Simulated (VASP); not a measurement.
# In2B (R3m) in VASP: relaxation of cell and atoms with PBE

Aim: the relaxation of cell and atoms of In2B with PBE.

Everything below comes from runs of VASP 6.6.1. Logs are shortened: lines on timing, memory, paths and dates and some standing lists are left out, and cuts for length are marked.

## Step 1: The cell of the first run

Symmetry: R3m, No. 160, trigonal system. The conventional cell has a = 3.462 Å, b = 3.462 Å, c = 17.248 Å, α = 90.00°, β = 90.00°, γ = 120.00°. In (site symmetry 3m) has 3 B at 2.54 Å and 4 In at 3.13 to 3.30 Å within 3.3 Å. Within 3.5 Å of In (site symmetry 3m) lie 3 B at 2.54 Å and 10 In at 3.13 to 3.46 Å. B (site symmetry 3m) has 6 In at 2.54 Å within 3.3 Å.

## Step 2: Relaxation of cell and atoms, PBE

File INCAR:

```
SYSTEM = In2B
ALGO     = Normal         ! electronic algorithm
EDIFF    = 1E-7           ! SCF threshold, eV
EDIFFG   = -0.01          ! ionic threshold
ENCUT    = 600            ! plane-wave cutoff, eV
GGA      = PE             ! functional
IBRION   = 2              ! ionic algorithm
ISIF     = 3              ! what is computed and relaxed
ISMEAR   = 0              ! smearing method
LASPH    = .TRUE.         ! aspherical terms in the spheres
LCHARG   = .FALSE.        ! write CHGCAR
LREAL    = .FALSE.        ! projectors in reciprocal space
LWAVE    = .FALSE.        ! write WAVECAR
NELM     = 100            ! most SCF steps
NSW      = 100            ! ionic steps
PREC     = Accurate       ! precision mode
SIGMA    = 0.1            ! smearing width, eV
```

File KPOINTS:

```
k-points
0
G
  15 15 15
  0 0 0
```

File POSCAR:

```
In2B
1.0
    1.7310969821      0.9994493086      5.7492162258
   -1.7310969821      0.9994493086      5.7492162258
    0.0000000000     -1.9988986173      5.7492162258
In B
2 1
Direct
    0.2426823595      0.2426823595      0.2426823595
    0.4241195802      0.4241195802      0.4241195802
    0.9998980603      0.9998980603      0.9998980603
```

Potentials or basis: VASP PAW PBE potentials, release 64 (In_d, B).

Launch:

```
cat potpaw_PBE.64/In_d/POTCAR potpaw_PBE.64/B/POTCAR > POTCAR
mpirun -np 1 vasp_std > vasp.out
```

OUTCAR:

```text
SYSTEM = In2B
   EDIFF = 1E-7
   EDIFFG = -0.01
   ENCUT = 600
   GGA = PE
   IBRION = 2
   ISIF = 3
   ISMEAR = 0
   LASPH = .TRUE.
   LREAL = .FALSE.
   NELM = 100
   NSW = 100
   PREC = Accurate

 ion  position               nearest neighbor table
   1  0.243  0.243  0.243-   3 2.54   3 2.54   3 2.54   2 3.13   2 3.30   2 3.30   2 3.30
   2  0.424  0.424  0.424-   3 2.54   3 2.54   3 2.54   1 3.13   1 3.30   1 3.30   1 3.30
   3  1.000  1.000  1.000-   1 2.54   1 2.54   1 2.54   2 2.54   2 2.54   2 2.54

  LATTYP: Found a trigonal (rhomboedric) cell.
 ALAT       =     6.0867957821
 COS(alpha) =     0.8382309883

  Lattice vectors:

 A1 = (   1.7310969821,   0.9994493086,   5.7492162258)
 A2 = (  -1.7310969821,   0.9994493086,   5.7492162258)
 A3 = (   0.0000000000,  -1.9988986173,   5.7492162258)

Analysis of symmetry for initial positions (statically):
=====================================================================
 Subroutine PRICEL returns:
 Original cell was already a primitive cell.

 Routine SETGRP: Setting up the symmetry group for a
 trigonal (rhombohedral) supercell.

 Subroutine GETGRP returns: Found  6 space group operations
 (whereof  6 operations were pure point group operations)
 out of a pool of 12 trial point group operations.

The static configuration has the point symmetry C_3v.

Analysis of symmetry for dynamics (positions and initial velocities):
=====================================================================
 Subroutine PRICEL returns:
 Original cell was already a primitive cell.

 Routine SETGRP: Setting up the symmetry group for a
 trigonal (rhombohedral) supercell.

 Subroutine GETGRP returns: Found  6 space group operations
 (whereof  6 operations were pure point group operations)
 out of a pool of 12 trial point group operations.

The dynamic configuration has the point symmetry C_3v.

 Subroutine INISYM returns: Found  6 space group operations
 (whereof  6 operations are pure point group operations),
 and found     1 'primitive' translations

----------------------------------------------------------------------------------------

                                     Primitive cell

  volume of cell :      59.6818

  direct lattice vectors                    reciprocal lattice vectors
     1.731096982  0.999449309  5.749216226     0.288834193  0.166758499  0.057978918
    -1.731096982  0.999449309  5.749216226    -0.288834193  0.166758499  0.057978918
     0.000000000 -1.998898617  5.749216226     0.000000000 -0.333516998  0.057978918

  length of vectors
     6.086795782  6.086795782  6.086795782     0.338519044  0.338519044  0.338519044

  position of ions in fractional coordinates (direct lattice)
     0.242682360  0.242682360  0.242682360
     0.424119580  0.424119580  0.424119580
     0.999898060  0.999898060  0.999898060

  ion indices of the primitive-cell ions
   primitive index   ion index
                 1           1
                 2           2
                 3           3

----------------------------------------------------------------------------------------

 KPOINTS: k-points

Automatic generation of k-mesh.
 Grid dimensions read from file:
 generate k-points for:   15   15   15

 Generating k-lattice:

  Cartesian coordinates                     Fractional coordinates (reciprocal lattice)
     0.019255613  0.011117233  0.003865261     0.066666667 -0.000000000 -0.000000000
    -0.019255613  0.011117233  0.003865261    -0.000000000  0.066666667 -0.000000000
     0.000000000 -0.022234467  0.003865261     0.000000000  0.000000000  0.066666667

  Length of vectors
     0.022567936  0.022567936  0.022567936

  Shift w.r.t. Gamma in fractional coordinates (k-lattice)
     0.000000000  0.000000000  0.000000000

 Subroutine IBZKPT returns following result:
 ===========================================

 Found    344 irreducible k-points:

 Following reciprocal coordinates:
            Coordinates               Weight
  0.000000  0.000000  0.000000      1.000000
  0.066667  0.000000  0.000000      6.000000
  0.133333 -0.000000  0.000000      6.000000
  0.200000  0.000000 -0.000000      6.000000
  0.266667 -0.000000  0.000000      6.000000
  0.333333 -0.000000 -0.000000      6.000000
[... 16 lines left out ...]
  0.133333  0.133333  0.000000      6.000000
  0.200000  0.133333 -0.000000     12.000000
 [... further k-points ...]
   k-points           NKPTS =    344   k-points in BZ     NKDIM =    344   number of bands    NBANDS=     18
   number of dos      NEDOS =    301   number of ions     NIONS =      3
   total plane-waves  NPLWV = 125000
   dimension x,y,z NGX =    50 NGY =   50 NGZ =   50
   dimension x,y,z NGXF=   100 NGYF=  100 NGZF=  100
   ions per type =               2   1
   NGX,Y,Z   is equivalent  to a cutoff of  13.66, 13.66, 13.66 a.u.
   NGXF,Y,Z  is equivalent  to a cutoff of  27.31, 27.31, 27.31 a.u.
 SYSTEM =  In2B
   PREC   = accura    normal or accurate (medium, high low for compatibility)
   ISTART =      0    job   : 0-new  1-cont  2-samecut
   ICHARG =      2    charge: 1-file 2-atom 10-const
   ISPIN  =      1    spin polarized calculation?
   LNONCOLLINEAR =      F non collinear calculations
   LSORBIT =      F    spin-orbit coupling
   LASPH  =      T    aspherical Exc in radial PAW
   ENCUT  =  600.0 eV  44.10 Ry    6.64 a.u.  12.16 12.16 12.16*2*pi/ulx,y,z
   NELM   =    100;   NELMIN=  2; NELMDL= -5     # of ELM steps
   EDIFF  = 0.1E-06   stopping-criterion for ELM
   LREAL  =      F    real-space projection
   EDIFFG = -.1E-01   stopping-criterion for IOM
   NSW    =    100    number of steps for IOM
   IBRION =      2    ionic relax: 0-MD 1-quasi-New 2-CG
   NFREE  =      1    steps in history (QN), initial steepest desc. (CG)
   ISIF   =      3    stress and relaxation
   ISYM   =      2    0-nonsym 1-usesym 2-fastsym
   POTIM  = 0.5000    time-step for ionic-motion
   TEBEG  =    0.0;   TEEND  =   0.0 temperature during run
   PSTRESS=    0.0 pullay stress
   NELECT =      29.0000    total number of electrons
   NUPDOWN=      -1.0000    fix difference up-down
   EMIN   =  10.00;   EMAX   =-10.00  energy-range for DOS
   EFERMI =   0.00;   METHOD = LEGACY
   ISMEAR =     0;   SIGMA  =   0.10  broadening in eV -4-tet -1-fermi 0-gaus
   EFERMI_NEDOS =   21; number of points for ismear=-14 and -15
   IALGO  =     38    algorithm
   IMIX   =      4    mixing-type and parameters
     AMIX     =   0.40;   BMIX     =  1.00
     AMIX_MAG =   1.60;   BMIX_MAG =  1.00
  volume/ion in A,a.u.               =      19.89       134.25
  Fermi-wavevector in a.u.,A,eV,Ry     =   1.287044  2.432161 22.537818  1.656483
  Thomas-Fermi vector in A             =   2.419082
   LORBIT       =      0    0 simple, 1 ext, 2 COOP (PROOUT), +10 PAW based schemes
   GGA     = PE    functional components
   LHFCALC =     F    Hartree Fock is set to
   AEXX    =    0.0000 exact exchange contribution
   IVDW    =     0    specifies the selected vdW correction
   LEPSILON=     F    determine dielectric tensor
   LRPA    =     F    only Hartree local field effects (RPA)
 conjugate gradient relaxation of ions
 non-spin polarized calculation
 Gauss-broadening in eV      SIGMA  =   0.10
  energy-cutoff  :      600.00
  volume of cell :       59.68
 maximum number of plane-waves:      2009
 NGX is ok and might be reduce to    50

--------------------------------------- Ionic step        1  -------------------------------------------

 number of electron      29.0000000 magnetization

 Free energy of the ion-electron system (eV)
  ---------------------------------------------------
  ext. energy  EPLUGINS =         0.00000000
  ---------------------------------------------------
  free energy    TOTEN  =        -9.35918563 eV

  energy without entropy =       -9.35072868  energy(sigma->0) =       -9.35495716

------------------------ aborting loop because EDIFF is reached ----------------------------------------

  FORCE on cell =-STRESS in cart. coord.  units (eV):
  Direction    XX          YY          ZZ          XY          YZ          ZX
  --------------------------------------------------------------------------------------
  -------------------------------------------------------------------------------------
  Total        0.2754389      0.2754389      0.0316222      0.0000000     -0.0000000      0.0000000
  in kB        7.3942454      7.3942454      0.8489086      0.0000000     -0.0000000      0.0000000
  external PRESSURE =       5.2124665 kB  Pullay stress =       0.0000000 kB

 VOLUME and BASIS-vectors are now :
 -----------------------------------------------------------------------------
  energy-cutoff  :      600.00
  volume of cell :       59.68
      direct lattice vectors                 reciprocal lattice vectors
     1.731096982  0.999449309  5.749216226     0.288834193  0.166758499  0.057978918
    -1.731096982  0.999449309  5.749216226    -0.288834193  0.166758499  0.057978918
     0.000000000 -1.998898617  5.749216226     0.000000000 -0.333516998  0.057978918
[... 223 lines left out ...]
 POSITION                                       TOTAL-FORCE (eV/Angst)
 -----------------------------------------------------------------------------------
      0.00000     -0.00000      4.16288         0.000000      0.000000     -0.013729
      0.00000     -0.00000      7.24527         0.000000     -0.000000      0.007314
      0.00000     -0.00000     17.10760         0.000000     -0.000000      0.006415
 -----------------------------------------------------------------------------------
    total drift:                                0.000000     -0.000000     -0.000013

  FREE ENERGIE OF THE ION-ELECTRON SYSTEM (eV)
  ---------------------------------------------------
  free  energy   TOTEN  =        -9.3622087275 eV

  energy  without entropy=       -9.3517837856  energy(sigma->0) =       -9.35699626

--------------------------------------- Ionic step        8  -------------------------------------------

 number of electron      28.9999998 magnetization

 Free energy of the ion-electron system (eV)
  ---------------------------------------------------
  ext. energy  EPLUGINS =         0.00000000
  ---------------------------------------------------
  free energy    TOTEN  =        -9.36223293 eV

  energy without entropy =       -9.35173137  energy(sigma->0) =       -9.35698215

 E-fermi :   6.9761     XC(G=0): -10.4247

 val. band max:        6.9743265864   @ k =  -0.4000   0.2667   0.2000
 cond. band min:       6.9785357116   @ k =  -0.2000   0.1333   0.1333
 fundamental gap:      0.0042091252
 Fermi energy:         6.9761296690

 k-point     1 :       0.0000    0.0000    0.0000
  band No.  band energies     occupation
      1      -7.5225      2.00000
      2      -7.4064      2.00000
      3      -7.4064      2.00000
      4      -7.3839      2.00000
      5      -7.3839      2.00000
      6      -7.3224      2.00000
[... 10 lines left out ...]
     17      12.8067      0.00000
     18      14.9077      0.00000
[... 463 lines left out ...]
 k-point    24 :       0.2000    0.1333   -0.0000
  band No.  band energies     occupation
      1      -7.5193      2.00000
      2      -7.4404      2.00000
      3      -7.3948      2.00000
      4      -7.3830      2.00000
      5      -7.3365      2.00000
      6      -7.3144      2.00000
[... 10 lines left out ...]
     17      12.4292      0.00000
     18      13.1695      0.00000

 [... further k-points ...]

------------------------ aborting loop because EDIFF is reached ----------------------------------------

  FORCE on cell =-STRESS in cart. coord.  units (eV):
  Direction    XX          YY          ZZ          XY          YZ          ZX
  --------------------------------------------------------------------------------------
  -------------------------------------------------------------------------------------
  Total       -0.0051540     -0.0051540     -0.0153504      0.0000000      0.0000000      0.0000000
  in kB       -0.1364536     -0.1364536     -0.4064068      0.0000000      0.0000000      0.0000000
  external PRESSURE =      -0.2264380 kB  Pullay stress =       0.0000000 kB

 VOLUME and BASIS-vectors are now :
 -----------------------------------------------------------------------------
  energy-cutoff  :      600.00
  volume of cell :       60.52
      direct lattice vectors                 reciprocal lattice vectors
     1.750555123  1.010683471  5.700688006     0.285623682  0.164904910  0.058472474
    -1.750555123  1.010683471  5.700688006    -0.285623682  0.164904910  0.058472474
     0.000000000 -2.021366943  5.700688006     0.000000000 -0.329809820  0.058472474

 POSITION                                       TOTAL-FORCE (eV/Angst)
 -----------------------------------------------------------------------------------
      0.00000     -0.00000      4.16064         0.000000      0.000000     -0.007253
      0.00000     -0.00000      7.24237         0.000000     -0.000000      0.002432
      0.00000     -0.00000     17.10101         0.000000     -0.000000      0.004822
 -----------------------------------------------------------------------------------
    total drift:                               -0.000000     -0.000000      0.000082

  FREE ENERGIE OF THE ION-ELECTRON SYSTEM (eV)
  ---------------------------------------------------
  free  energy   TOTEN  =        -9.3622329266 eV

  energy  without entropy=       -9.3517313673  energy(sigma->0) =       -9.35698215

 reached required accuracy - stopping structural energy minimisation
```

Run time: 35 min. Hardware: 1 thread of Intel Xeon 6975P-C (Granite Rapids), shared host; peak memory 0.68 GiB.

What came out:

```yaml
Free_energy: -9.3622 eV
Relaxed_volume: 20.17 Å³/atom
Relaxed_cell: a = 6.048 Å, b = 6.048 Å, c = 6.048 Å, α = 33.65°, β = 33.65°, γ = 33.65°
Space_group_after_relaxing_to_0.1_Å: R3m (No. 160)
Energy_gained_by_relaxing: 1.0 meV/atom
Ionic_steps: 8
Pressure_after_relaxing: 0.0 GPa
Largest_force_after_relaxing: 0.007 eV/Å
Band_gap_on_the_k_mesh: zero (an odd number of electrons rules out a gap without spin polarisation)
```

Forces in eV/Å, atoms in the order of the input:
```
In   0.000  0.000 -0.007
In   0.000  0.000  0.002
B    0.000  0.000  0.005
```

Step by step:
| step | energy change (eV) | largest force (eV/Å) | pressure (GPa) | volume (Å³) |
| --- | --- | --- | --- | --- |
| 1 | 0.0000 | 0.0331 | 0.52 | 59.68 |
| 2 | -0.0016 | 0.0470 | 0.01 | 60.24 |
| 3 | -0.0016 | 0.0568 | -0.33 | 60.63 |
| 4 | -0.0017 | 0.0530 | -0.19 | 60.47 |
| 5 | -0.0025 | 0.0296 | -0.11 | 60.47 |
| 6 | -0.0030 | 0.0116 | 0.04 | 60.45 |
| 7 | -0.0030 | 0.0137 | 0.04 | 60.45 |
| 8 | -0.0030 | 0.0073 | -0.02 | 60.52 |

Final structure:
```
In B
1.0
     1.75056    1.01068    5.70069
    -1.75056    1.01068    5.70069
     0.00000   -2.02137    5.70069
In B
2 1
Direct
  0.24328 0.24328 0.24328
  0.42348 0.42348 0.42348
  0.99994 0.99994 0.99994
```

Caveat: spin-orbit coupling is left out, which moves the levels of the heavy elements.
